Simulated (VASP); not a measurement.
# MgSi4N2 (P-4m2) in VASP: single point with PBE

Aim: the single point of MgSi4N2 with PBE.

Program: VASP 6.6.1. These are calculated values, not measurements. Logs are shortened: lines on timing, memory, paths and dates and some standing lists are left out, and cuts for length are marked.

### 1 The cell of the first run

Symmetry: P-4m2, No. 115, tetragonal system. The conventional cell has a = 3.168 Å, b = 3.168 Å, c = 9.160 Å, α = 90.00°, β = 90.00°, γ = 90.00°. Mg (site symmetry -4m2) has 4 N at 2.21 Å and 4 Si at 2.77 Å within 2.9 Å. Within 3.0 Å of Si (site symmetry -4m2) lie 8 Si at 2.24 to 2.80 Å. Within 3.0 Å of Si (site symmetry -4m2) lie 8 Si at 2.24 to 2.80 Å. Within 3.2 Å of Si (site symmetry 2mm) lie 4 N at 2.36 Å and 2 Mg at 2.77 Å and 8 Si at 2.80 to 3.17 Å. N (site symmetry 2mm) has 2 Mg at 2.21 Å and 4 Si at 2.36 Å within 2.9 Å.

The cell was generated, and may not be a known phase.

### 2 Single point, PBE

INCAR

```
ALGO = Normal
EDIFF = 1E-6
ENCUT = 600
GGA = PE
GGA_COMPAT = False
ISIF = 2
ISMEAR = 0
LASPH = True
LCHARG = True
LELF = True
LREAL = False
LVHAR = True
LWAVE = False
NBANDS = 23
NELM = 120
PREC = Accurate
SIGMA = 0.2
```

KPOINTS

```
k-points
0
Gamma
  5 5 2
```

POSCAR

```
MgSi4N2
1.0
    3.1675216470      0.0000000000      0.0000000000
    0.0000000000      3.1675216470      0.0000000000
    0.0000000000      0.0000000000      9.1602665285
Mg Si N
1 4 2
Direct
    0.5000000000      0.5000000000      0.0000000000
    0.5000000000      0.5000000000      0.5000000000
    0.0000000000      0.0000000000      0.5000000000
    0.5000000000      0.0000000000      0.7516786718
    0.0000000000      0.5000000000      0.2483213282
    0.5000000000      0.0000000000      0.1676887586
    0.0000000000      0.5000000000      0.8323112414
```

Potentials or basis: VASP PAW PBE potentials, release 64 (Mg, Si, N).

On the command line:

```sh
cat potpaw_PBE.64/Mg/POTCAR potpaw_PBE.64/Si/POTCAR potpaw_PBE.64/N/POTCAR > POTCAR
mpirun -np 1 vasp_std > vasp.out
```

OUTCAR:

```text
EDIFF = 1E-6
   ENCUT = 600
   GGA = PE
   ISIF = 2
   ISMEAR = 0
   LASPH = True
   LREAL = False
   NELM = 120
   PREC = Accurate

 ion  position               nearest neighbor table
   1  0.500  0.500  0.000-   6 2.21   7 2.21   6 2.21   7 2.21   4 2.77   4 2.77   5 2.77   5 2.77

   2  0.500  0.500  0.500-   3 2.24   3 2.24   3 2.24   3 2.24   4 2.80   5 2.80   5 2.80   4 2.80

   3  0.000  0.000  0.500-   2 2.24   2 2.24   2 2.24   2 2.24   5 2.80   5 2.80   4 2.80   4 2.80

   4  0.500  0.000  0.752-   7 2.36   7 2.36   7 2.36   7 2.36   1 2.77   1 2.77   2 2.80   3 2.80
                             3 2.80   2 2.80
   5  0.000  0.500  0.248-   6 2.36   6 2.36   6 2.36   6 2.36   1 2.77   1 2.77   2 2.80   2 2.80
                             3 2.80   3 2.80
   6  0.500  0.000  0.168-   1 2.21   1 2.21   5 2.36   5 2.36   5 2.36   5 2.36
   7  0.000  0.500  0.832-   1 2.21   1 2.21   4 2.36   4 2.36   4 2.36   4 2.36

  LATTYP: Found a simple tetragonal cell.
 ALAT       =     3.1675216470
 C/A-ratio  =     2.8919349414

  Lattice vectors:

 A1 = (   3.1675216470,   0.0000000000,   0.0000000000)
 A2 = (   0.0000000000,   3.1675216470,   0.0000000000)
 A3 = (   0.0000000000,   0.0000000000,   9.1602665285)

Analysis of symmetry for initial positions (statically):
=====================================================================
 Subroutine PRICEL returns:
 Original cell was already a primitive cell.

 Routine SETGRP: Setting up the symmetry group for a
 simple tetragonal supercell.

 Subroutine GETGRP returns: Found  8 space group operations
 (whereof  8 operations were pure point group operations)
 out of a pool of 16 trial point group operations.

The static configuration has the point symmetry D_2d.

Analysis of symmetry for dynamics (positions and initial velocities):
=====================================================================
 Subroutine PRICEL returns:
 Original cell was already a primitive cell.

 Routine SETGRP: Setting up the symmetry group for a
 simple tetragonal supercell.

 Subroutine GETGRP returns: Found  8 space group operations
 (whereof  8 operations were pure point group operations)
 out of a pool of 16 trial point group operations.

The dynamic configuration has the point symmetry D_2d.

 Subroutine INISYM returns: Found  8 space group operations
 (whereof  8 operations are pure point group operations),
 and found     1 'primitive' translations

----------------------------------------------------------------------------------------

                                     Primitive cell

  volume of cell :      91.9067

  direct lattice vectors                    reciprocal lattice vectors
     3.167521647  0.000000000  0.000000000     0.315704236  0.000000000  0.000000000
     0.000000000  3.167521647  0.000000000     0.000000000  0.315704236  0.000000000
     0.000000000  0.000000000  9.160266528     0.000000000  0.000000000  0.109167129

  length of vectors
     3.167521647  3.167521647  9.160266528     0.315704236  0.315704236  0.109167129

  position of ions in fractional coordinates (direct lattice)
     0.500000000  0.500000000  0.000000000
     0.500000000  0.500000000  0.500000000
     0.000000000  0.000000000  0.500000000
     0.500000000  0.000000000  0.751678672
     0.000000000  0.500000000  0.248321328
     0.500000000  0.000000000  0.167688759
     0.000000000  0.500000000  0.832311241

  ion indices of the primitive-cell ions
   primitive index   ion index
                 1           1
                 2           2
                 3           3
                 4           4
                 5           5
                 6           6
                 7           7

----------------------------------------------------------------------------------------

 KPOINTS: k-points

Automatic generation of k-mesh.
 Grid dimensions read from file:
 generate k-points for:    5    5    2

 Generating k-lattice:

  Cartesian coordinates                     Fractional coordinates (reciprocal lattice)
     0.063140847  0.000000000  0.000000000     0.200000000  0.000000000  0.000000000
     0.000000000  0.063140847  0.000000000     0.000000000  0.200000000  0.000000000
     0.000000000  0.000000000  0.054583565     0.000000000  0.000000000  0.500000000

  Length of vectors
     0.063140847  0.063140847  0.054583565

  Shift w.r.t. Gamma in fractional coordinates (k-lattice)
     0.000000000  0.000000000  0.000000000

 Subroutine IBZKPT returns following result:
 ===========================================

 Found     12 irreducible k-points:

 Following reciprocal coordinates:
            Coordinates               Weight
  0.000000  0.000000  0.000000      1.000000
  0.200000  0.000000  0.000000      4.000000
  0.400000  0.000000  0.000000      4.000000
  0.200000  0.200000  0.000000      4.000000
  0.400000  0.200000  0.000000      8.000000
  0.400000  0.400000  0.000000      4.000000
  0.000000  0.000000  0.500000      1.000000
  0.200000  0.000000  0.500000      4.000000
  0.400000  0.000000  0.500000      4.000000
  0.200000  0.200000  0.500000      4.000000
  0.400000  0.200000  0.500000      8.000000
  0.400000  0.400000  0.500000      4.000000
   k-points           NKPTS =     12   k-points in BZ     NKDIM =     12   number of bands    NBANDS=     23
   number of dos      NEDOS =    301   number of ions     NIONS =      7
   total plane-waves  NPLWV =  62720
   dimension x,y,z NGX =    28 NGY =   28 NGZ =   80
   dimension x,y,z NGXF=    56 NGYF=   56 NGZF=  160
   ions per type =               1   4   2
   NGX,Y,Z   is equivalent  to a cutoff of  14.70, 14.70, 14.52 a.u.
   NGXF,Y,Z  is equivalent  to a cutoff of  29.39, 29.39, 29.04 a.u.
 SYSTEM =  unknown system
   PREC   = accura    normal or accurate (medium, high low for compatibility)
   ISTART =      0    job   : 0-new  1-cont  2-samecut
   ICHARG =      2    charge: 1-file 2-atom 10-const
   ISPIN  =      1    spin polarized calculation?
   LNONCOLLINEAR =      F non collinear calculations
   LSORBIT =      F    spin-orbit coupling
   LASPH  =      T    aspherical Exc in radial PAW
   ENCUT  =  600.0 eV  44.10 Ry    6.64 a.u.   6.33  6.33 18.30*2*pi/ulx,y,z
   NELM   =    120;   NELMIN=  2; NELMDL= -5     # of ELM steps
   EDIFF  = 0.1E-05   stopping-criterion for ELM
   LREAL  =      F    real-space projection
   EDIFFG = 0.1E-04   stopping-criterion for IOM
   NSW    =      0    number of steps for IOM
   IBRION =     -1    ionic relax: 0-MD 1-quasi-New 2-CG
   NFREE  =      0    steps in history (QN), initial steepest desc. (CG)
   ISIF   =      2    stress and relaxation
   ISYM   =      2    0-nonsym 1-usesym 2-fastsym
   POTIM  = 0.5000    time-step for ionic-motion
   TEBEG  =    0.0;   TEEND  =   0.0 temperature during run
   PSTRESS=    0.0 pullay stress
   NELECT =      28.0000    total number of electrons
   NUPDOWN=      -1.0000    fix difference up-down
   EMIN   =  10.00;   EMAX   =-10.00  energy-range for DOS
   EFERMI =   0.00;   METHOD = LEGACY
   ISMEAR =     0;   SIGMA  =   0.20  broadening in eV -4-tet -1-fermi 0-gaus
   EFERMI_NEDOS =   21; number of points for ismear=-14 and -15
   IALGO  =     38    algorithm
   IMIX   =      4    mixing-type and parameters
     AMIX     =   0.40;   BMIX     =  1.00
     AMIX_MAG =   1.60;   BMIX_MAG =  1.00
  volume/ion in A,a.u.               =      13.13        88.60
  Fermi-wavevector in a.u.,A,eV,Ry     =   1.101569  2.081664 16.510050  1.213454
  Thomas-Fermi vector in A             =   2.237998
   LORBIT       =      0    0 simple, 1 ext, 2 COOP (PROOUT), +10 PAW based schemes
   GGA     = PE    functional components
   LHFCALC =     F    Hartree Fock is set to
   AEXX    =    0.0000 exact exchange contribution
   IVDW    =     0    specifies the selected vdW correction
   LEPSILON=     F    determine dielectric tensor
   LRPA    =     F    only Hartree local field effects (RPA)
 non-spin polarized calculation
 Gauss-broadening in eV      SIGMA  =   0.20
  energy-cutoff  :      600.00
  volume of cell :       91.91
 maximum number of plane-waves:      3094
 NGX is ok and might be reduce to    28

 number of electron      27.9999999 magnetization

 Free energy of the ion-electron system (eV)
  ---------------------------------------------------
  ext. energy  EPLUGINS =         0.00000000
  ---------------------------------------------------
  free energy    TOTEN  =       -35.44138580 eV

  energy without entropy =      -35.37395813  energy(sigma->0) =      -35.40767197

 E-fermi :   7.6576     XC(G=0): -10.7861

 val. band max:        7.6389204426   @ k =   0.4000   0.2000   0.0000
 cond. band min:       7.7038335336   @ k =   0.4000   0.4000   0.0000
 fundamental gap:      0.0649130910
 Fermi energy:         7.6576170405

 k-point     1 :       0.0000    0.0000    0.0000
  band No.  band energies     occupation
      1      -7.9048      2.00000
      2      -7.4013      2.00000
      3      -6.0905      2.00000
      4      -0.8057      2.00000
      5       1.6815      2.00000
      6       4.1461      2.00000
[... 15 lines left out ...]
     22      12.8225      0.00000
     23      14.4388      0.00000

 k-point     2 :       0.2000    0.0000    0.0000
  band No.  band energies     occupation
      1      -7.5026      2.00000
      2      -7.0677      2.00000
      3      -5.5897      2.00000
      4      -0.7512      2.00000
      5       1.3750      2.00000
      6       2.3057      2.00000
[... 15 lines left out ...]
     22      13.7677      0.00000
     23      13.7724      0.00000
[... 232 lines left out ...]
     22      13.1901      0.00000
     23      14.0791      0.00000

 k-point    12 :       0.4000    0.4000    0.5000
  band No.  band energies     occupation
      1      -5.7419      2.00000
      2      -5.6951      2.00000
      3      -2.0841      2.00000
      4      -0.2028      2.00000
      5       0.7002      2.00000
      6       1.2499      2.00000
[... 15 lines left out ...]
     22      13.9257      0.00000
     23      14.3087      0.00000

------------------------ aborting loop because EDIFF is reached ----------------------------------------

  FORCE on cell =-STRESS in cart. coord.  units (eV):
  Direction    XX          YY          ZZ          XY          YZ          ZX
  --------------------------------------------------------------------------------------
  -------------------------------------------------------------------------------------
  Total       -0.0877927     -0.0877927      0.0431212      0.0000000      0.0000000      0.0000000
  in kB       -1.5304593     -1.5304593      0.7517165      0.0000000      0.0000000      0.0000000
  external PRESSURE =      -0.7697341 kB  Pullay stress =       0.0000000 kB

 VOLUME and BASIS-vectors are now :
 -----------------------------------------------------------------------------
  energy-cutoff  :      600.00
  volume of cell :       91.91
      direct lattice vectors                 reciprocal lattice vectors
     3.167521647  0.000000000  0.000000000     0.315704236  0.000000000  0.000000000
     0.000000000  3.167521647  0.000000000     0.000000000  0.315704236  0.000000000
     0.000000000  0.000000000  9.160266528     0.000000000  0.000000000  0.109167129

 POSITION                                       TOTAL-FORCE (eV/Angst)
 -----------------------------------------------------------------------------------
      1.58376      1.58376      0.00000        -0.000000      0.000000      0.000000
      1.58376      1.58376      4.58013        -0.000000     -0.000000      0.000000
      0.00000      0.00000      4.58013        -0.000000      0.000000      0.000000
      1.58376      0.00000      6.88558        -0.000000      0.000000     -0.018284
      0.00000      1.58376      2.27469         0.000000      0.000000      0.018284
      1.58376      0.00000      1.53607        -0.000000      0.000000     -0.028136
      0.00000      1.58376      7.62419        -0.000000     -0.000000      0.028136
 -----------------------------------------------------------------------------------
    total drift:                                0.000000     -0.000000      0.000000

  FREE ENERGIE OF THE ION-ELECTRON SYSTEM (eV)
  ---------------------------------------------------
  free  energy   TOTEN  =       -35.4413858043 eV

  energy  without entropy=      -35.3739581312  energy(sigma->0) =      -35.40767197
```

Run time: 48 s. Hardware: 1 thread of Intel Xeon 8481C, shared host; peak memory 0.25 GiB.

Results:

```
Free energy            : -35.4414 eV
Pressure               : -0.1 GPa
Largest force          : 0.028 eV/Å
Band gap on the k mesh : zero (bands 14 and 15 overlap by 2.77 eV)
```

Forces on the atoms (eV/Å):
```
Mg   0.000  0.000  0.000
Si   0.000  0.000  0.000
Si   0.000  0.000  0.000
Si   0.000  0.000 -0.018
Si   0.000  0.000  0.018
N    0.000  0.000 -0.028
N    0.000  0.000  0.028
```

Caveat: the k points lie up to 0.40 Å⁻¹ apart, too coarse for converged energies and pressures of a metal.

The gap in the log of VASP goes by the Fermi energy; the results here count the filled bands.